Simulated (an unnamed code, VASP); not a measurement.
# Two plane-wave programs on I

```
CELL_PARAMETERS angstrom
0.00000 2.33631 3.76693
2.21247 0.00000 3.76693
2.21247 2.33631 0.00000
ATOMIC_POSITIONS crystal
I 0.00000 0.00000 0.00000
```

Alike in both runs: functional r2SCAN; dispersion D4; k mesh 11 × 11 × 11; occupations gaussian, width 0.05 eV; no spin polarisation.

The unnamed code relaxed the structure, and its values are those at the end. VASP's run is a single point on that final structure, the one shown.

```csv
,VASP,unnamed code
version,VASP 6.6.1,unnamed code
potentials or method,"VASP PAW PBE potentials, release 64 (I), cutoff 550 eV","plane waves, PAW"
valence electrons in the cell,7,17
```

```tsv
	VASP	unnamed code	unnamed code less VASP
pressure (GPa)	-0.1	0.0	+0.05
```

VASP's potentials were made for PBE, not for r2SCAN. VASP's potentials hold 7 valence electrons a cell and the unnamed code's 17, so a difference there can come from the potentials and not from the codes.

Spin-orbit coupling is off throughout.
